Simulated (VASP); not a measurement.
# Lu (Im-3m) in VASP: single point with PBE

Aim: the single point of Lu with PBE.

Everything below comes from runs of VASP 6.6.1. Logs are shortened: lines on timing, memory, paths and dates and some standing lists are left out, and cuts for length are marked.

### Step 1. The cell of the first run

Symmetry: Im-3m, No. 229, cubic system. The conventional cell has a = 3.901 Å, b = 3.901 Å, c = 3.901 Å, α = 90.00°, β = 90.00°, γ = 90.00°. Within 4.4 Å of Lu (site symmetry m-3m) lie 14 Lu at 3.38 to 3.90 Å.

This isn't the form of Lu at room conditions, which is hcp.

### Step 2. Single point, PBE

POSCAR

```
Lu
1.0
   -1.9504305427      1.9504305427      1.9504305427
    1.9504305427     -1.9504305427      1.9504305427
    1.9504305427      1.9504305427     -1.9504305427
Lu
1
Direct
    0.0000000000      0.0000000000      0.0000000000
```

INCAR.step1

```
SYSTEM = Lu
  PREC = Accurate
  ENCUT = 520
  EDIFF = 1E-6
  ISMEAR = 0
  SIGMA = 0.05
  LREAL = .FALSE.
  LASPH = .TRUE.
  NELM = 100
  ALGO = Normal
  ISIF = 2
  LWAVE = .FALSE.
  LCHARG = .TRUE.
  GGA = PE
  NBANDS = 18
```

KPOINTS.step1

```
Automatic mesh
0
G
  16 16 16
  0 0 0
```

INCAR.step2

```
SYSTEM = Lu
  PREC = Accurate
  ENCUT = 520
  EDIFF = 1E-6
  ISMEAR = -5
  SIGMA = 0.05
  LREAL = .FALSE.
  LASPH = .TRUE.
  NELM = 100
  ALGO = Normal
  ISIF = 2
  LWAVE = .FALSE.
  LCHARG = .FALSE.
  GGA = PE
  LORBIT = 10
  NEDOS = 2001
  ICHARG = 11
```

KPOINTS.step2

```
Automatic mesh
0
G
  24 24 24
  0 0 0
```

Potentials or basis: VASP PAW PBE potentials, release 64 (Lu).

On the command line:

```console
cat potpaw_PBE.64/Lu/POTCAR > POTCAR
cp INCAR.step1 INCAR
cp KPOINTS.step1 KPOINTS
mpirun -np 1 vasp_std > vasp.out
cp INCAR.step2 INCAR
cp KPOINTS.step2 KPOINTS
mpirun -np 1 vasp_std > vasp.out
```

OUTCAR:

```text
SYSTEM = Lu
   PREC = Accurate
   ENCUT = 520
   EDIFF = 1E-6
   ISMEAR = -5
   LREAL = .FALSE.
   LASPH = .TRUE.
   NELM = 100
   ISIF = 2
   GGA = PE
   LORBIT = 10
   ICHARG = 11

 ion  position               nearest neighbor table
   1  0.000  0.000  0.000-

  LATTYP: Found a body centered cubic cell.
 ALAT       =     3.9008610854

  Lattice vectors:

 A1 = (  -1.9504305427,   1.9504305427,   1.9504305427)
 A2 = (   1.9504305427,  -1.9504305427,   1.9504305427)
 A3 = (   1.9504305427,   1.9504305427,  -1.9504305427)

Analysis of symmetry for initial positions (statically):
=====================================================================
 Subroutine PRICEL returns:
 Original cell was already a primitive cell.

 Routine SETGRP: Setting up the symmetry group for a
 body centered cubic supercell.

 Subroutine GETGRP returns: Found 48 space group operations
 (whereof 48 operations were pure point group operations)
 out of a pool of 48 trial point group operations.

The static configuration has the point symmetry O_h .

Analysis of symmetry for dynamics (positions and initial velocities):
=====================================================================
 Subroutine PRICEL returns:
 Original cell was already a primitive cell.

 Routine SETGRP: Setting up the symmetry group for a
 body centered cubic supercell.

 Subroutine GETGRP returns: Found 48 space group operations
 (whereof 48 operations were pure point group operations)
 out of a pool of 48 trial point group operations.

The dynamic configuration has the point symmetry O_h .

 Subroutine INISYM returns: Found 48 space group operations
 (whereof 48 operations are pure point group operations),
 and found     1 'primitive' translations

----------------------------------------------------------------------------------------

                                     Primitive cell

  volume of cell :      29.6792

  direct lattice vectors                    reciprocal lattice vectors
    -1.950430543  1.950430543  1.950430543     0.000000000  0.256353656  0.256353656
     1.950430543 -1.950430543  1.950430543     0.256353656  0.000000000  0.256353656
     1.950430543  1.950430543 -1.950430543     0.256353656  0.256353656  0.000000000

  length of vectors
     3.378244797  3.378244797  3.378244797     0.362538817  0.362538817  0.362538817

  position of ions in fractional coordinates (direct lattice)
     0.000000000  0.000000000  0.000000000

  ion indices of the primitive-cell ions
   primitive index   ion index
                 1           1

----------------------------------------------------------------------------------------

 KPOINTS: Automatic mesh

Automatic generation of k-mesh.
 Grid dimensions read from file:
 generate k-points for:   24   24   24

 Generating k-lattice:

  Cartesian coordinates                     Fractional coordinates (reciprocal lattice)
     0.000000000  0.010681402  0.010681402     0.041666667  0.000000000  0.000000000
     0.010681402  0.000000000  0.010681402     0.000000000  0.041666667  0.000000000
     0.010681402  0.010681402  0.000000000     0.000000000  0.000000000  0.041666667

  Length of vectors
     0.015105784  0.015105784  0.015105784

  Shift w.r.t. Gamma in fractional coordinates (k-lattice)
     0.000000000  0.000000000  0.000000000

 TETIRR: Found  16469 inequivalent tetrahedra from    82944

 Subroutine IBZKPT returns following result:
 ===========================================

 Found    413 irreducible k-points:

 Following reciprocal coordinates:
            Coordinates               Weight
  0.000000  0.000000  0.000000      1.000000
  0.041667  0.000000  0.000000     12.000000
  0.083333  0.000000  0.000000     12.000000
  0.125000  0.000000  0.000000     12.000000
  0.166667  0.000000  0.000000     12.000000
  0.208333  0.000000  0.000000     12.000000
[... 16 lines left out ...]
  0.416667  0.041667  0.000000     48.000000
  0.458333  0.041667  0.000000     48.000000
 [... further k-points ...]
   k-points           NKPTS =    413   k-points in BZ     NKDIM =    413   number of bands    NBANDS=     16
   number of dos      NEDOS =   2001   number of ions     NIONS =      1
   total plane-waves  NPLWV =  21952
   dimension x,y,z NGX =    28 NGY =   28 NGZ =   28
   dimension x,y,z NGXF=    56 NGYF=   56 NGZF=   56
   ions per type =               1
   NGX,Y,Z   is equivalent  to a cutoff of  13.78, 13.78, 13.78 a.u.
   NGXF,Y,Z  is equivalent  to a cutoff of  27.56, 27.56, 27.56 a.u.
 SYSTEM =  Lu
   PREC   = accura    normal or accurate (medium, high low for compatibility)
   ISTART =      0    job   : 0-new  1-cont  2-samecut
   ICHARG =     11    charge: 1-file 2-atom 10-const
   ISPIN  =      1    spin polarized calculation?
   LNONCOLLINEAR =      F non collinear calculations
   LSORBIT =      F    spin-orbit coupling
   LASPH  =      T    aspherical Exc in radial PAW
   ENCUT  =  520.0 eV  38.22 Ry    6.18 a.u.   6.28  6.28  6.28*2*pi/ulx,y,z
   NELM   =    100;   NELMIN=  2; NELMDL=  0     # of ELM steps
   EDIFF  = 0.1E-05   stopping-criterion for ELM
   LREAL  =      F    real-space projection
   EDIFFG = 0.1E-04   stopping-criterion for IOM
   NSW    =      0    number of steps for IOM
   IBRION =     -1    ionic relax: 0-MD 1-quasi-New 2-CG
   NFREE  =      0    steps in history (QN), initial steepest desc. (CG)
   ISIF   =      2    stress and relaxation
   ISYM   =      2    0-nonsym 1-usesym 2-fastsym
   POTIM  = 0.5000    time-step for ionic-motion
   TEBEG  =    0.0;   TEEND  =   0.0 temperature during run
   PSTRESS=    0.0 pullay stress
   NELECT =      25.0000    total number of electrons
   NUPDOWN=      -1.0000    fix difference up-down
   EMIN   =  10.00;   EMAX   =-10.00  energy-range for DOS
   EFERMI =   0.00;   METHOD = LEGACY
   ISMEAR =    -5;   SIGMA  =   0.05  broadening in eV -4-tet -1-fermi 0-gaus
   EFERMI_NEDOS =   21; number of points for ismear=-14 and -15
   IALGO  =     38    algorithm
   IMIX   =      4    mixing-type and parameters
     AMIX     =   0.40;   BMIX     =  1.00
     AMIX_MAG =   1.60;   BMIX_MAG =  1.00
  volume/ion in A,a.u.               =      29.68       200.28
  Fermi-wavevector in a.u.,A,eV,Ry     =   1.546100  2.921706 32.523725  2.390426
  Thomas-Fermi vector in A             =   2.651385
   LORBIT       =     10    0 simple, 1 ext, 2 COOP (PROOUT), +10 PAW based schemes
   GGA     = PE    functional components
   LHFCALC =     F    Hartree Fock is set to
   AEXX    =    0.0000 exact exchange contribution
   IVDW    =     0    specifies the selected vdW correction
   LEPSILON=     F    determine dielectric tensor
   LRPA    =     F    only Hartree local field effects (RPA)
 non-spin polarized calculation
 Fermi weights with tetrahedron method with Bloechl corrections
  energy-cutoff  :      520.00
  volume of cell :       29.68
 maximum number of plane-waves:       814
 NGX is ok and might be reduce to    28

 number of electron      24.9999994 magnetization

 Free energy of the ion-electron system (eV)
  ---------------------------------------------------
  ext. energy  EPLUGINS =         0.00000000
  ---------------------------------------------------
  free energy    TOTEN  =        -4.37973354 eV

  energy without entropy =       -4.37973354  energy(sigma->0) =       -4.37973354

 E-fermi :   2.3034     XC(G=0): -10.5833

 val. band max:        2.3054825992   @ k =  -0.2917   0.3333   0.2500
 cond. band min:       2.3048319268   @ k =   0.2917   0.1667   0.1250
 fundamental gap:     -0.0006506724
 Fermi energy:         2.3033645333

 k-point     1 :       0.0000    0.0000    0.0000
  band No.  band energies     occupation
      1     -54.1470      2.00000
      2     -24.5753      2.00000
      3     -24.5753      2.00000
      4     -24.5753      2.00000
      5      -3.8098      2.00000
      6      -2.8976      2.00000
[... 8 lines left out ...]
     15       4.4007      0.00000
     16       6.6053      0.00000

 k-point     2 :       0.0417    0.0000    0.0000
  band No.  band energies     occupation
      1     -54.1465      2.00000
      2     -24.5836      2.00000
      3     -24.5780      2.00000
      4     -24.5753      2.00000
      5      -3.7597      2.00000
      6      -2.8971      2.00000
[... 8 lines left out ...]
     15       4.4509      0.00000
     16       6.5409      0.00000

 k-point     3 :       0.0833    0.0000    0.0000
  band No.  band energies     occupation
      1     -54.1450      2.00000
      2     -24.6080      2.00000
      3     -24.5858      2.00000
      4     -24.5754      2.00000
      5      -3.6109      2.00000
      6      -2.8959      2.00000
[... 8 lines left out ...]
     15       4.6008      0.00000
     16       6.3793      0.00000

 k-point     4 :       0.1250    0.0000    0.0000
  band No.  band energies     occupation
      1     -54.1427      2.00000
      2     -24.6464      2.00000
      3     -24.5982      2.00000
      4     -24.5754      2.00000
      5      -3.3686      2.00000
      6      -2.8940      2.00000
[... 8 lines left out ...]
     15       4.8479      0.00000
     16       6.2158      0.00000
[... 324 lines left out ...]
 k-point    22 :       0.3750    0.0417   -0.0000
  band No.  band energies     occupation
      1     -54.1205      2.00000
      2     -24.9923      2.00000
      3     -24.7152      2.00000
      4     -24.5794      2.00000
      5      -2.8876      2.00000
      6      -2.8698      2.00000
[... 8 lines left out ...]
     15       6.4258      0.00000
     16       7.1642      0.00000

 k-point    23 :       0.4167    0.0417    0.0000
  band No.  band energies     occupation
      1     -54.1186      2.00000
      2     -25.0207      2.00000
      3     -24.7254      2.00000
      4     -24.5795      2.00000
      5      -2.8884      2.00000
      6      -2.8737      2.00000
[... 8 lines left out ...]
     15       6.3925      0.00000
     16       7.2692      0.00000

 k-point    24 :       0.4583    0.0417    0.0000
  band No.  band energies     occupation
      1     -54.1176      2.00000
      2     -25.0353      2.00000
      3     -24.7307      2.00000
      4     -24.5796      2.00000
      5      -2.8888      2.00000
      6      -2.8758      2.00000
[... 8 lines left out ...]
     15       6.3450      0.00000
     16       7.3353      0.00000

 [... further k-points ...]
[... 5 lines left out ...]
  --------------------------------------------------------------------------------------
  -------------------------------------------------------------------------------------
  Total        0.0288758      0.0288758      0.0288758      0.0000000     -0.0000000     -0.0000000
  in kB        1.5588122      1.5588122      1.5588122      0.0000000     -0.0000000     -0.0000000
  external PRESSURE =       1.5588122 kB  Pullay stress =       0.0000000 kB

 VOLUME and BASIS-vectors are now :
 -----------------------------------------------------------------------------
  energy-cutoff  :      520.00
  volume of cell :       29.68
      direct lattice vectors                 reciprocal lattice vectors
    -1.950430543  1.950430543  1.950430543     0.000000000  0.256353656  0.256353656
     1.950430543 -1.950430543  1.950430543     0.256353656  0.000000000  0.256353656
     1.950430543  1.950430543 -1.950430543     0.256353656  0.256353656  0.000000000

 POSITION                                       TOTAL-FORCE (eV/Angst)
 -----------------------------------------------------------------------------------
      0.00000      0.00000      0.00000        -0.000000     -0.000000      0.000000
 -----------------------------------------------------------------------------------
    total drift:                                0.000000     -0.000000      0.000000

  FREE ENERGIE OF THE ION-ELECTRON SYSTEM (eV)
  ---------------------------------------------------
  free  energy   TOTEN  =        -4.3797335419 eV

  energy  without entropy=       -4.3797335419  energy(sigma->0) =       -4.37973354

 total charge

# of ion       s       p       d       f       tot
--------------------------------------------------
    1        2.347   6.052   0.742  13.955  23.095
```

It took 3.6 min on 1 thread of Intel Xeon Platinum 8259CL at 2.50GHz (Skylake/Cascade Lake), shared host; peak memory 0.36 GiB.

What came out:

```
Valence electrons inside the program's atomic spheres : Lu 23.09
```

Levels at points of the mesh, in eV from the Fermi level:
| k point | band 10 | band 11 | band 12 | band 13 | band 14 | band 15 |
| --- | --- | --- | --- | --- | --- | --- |
| (0.00, 0.00, 0.00) | -5.11 | -5.11 | -5.09 | 2.10 | 2.10 | 2.10 |
| (0.50, 0.00, 0.00) | -5.12 | -5.11 | -2.52 | 0.38 | 0.42 | 4.06 |
| (0.50, 0.50, 0.50) | -5.11 | -5.11 | -1.48 | -1.48 | 5.60 | 5.60 |

Caveat: spin-orbit coupling is left out, which moves the levels of the heavy elements.
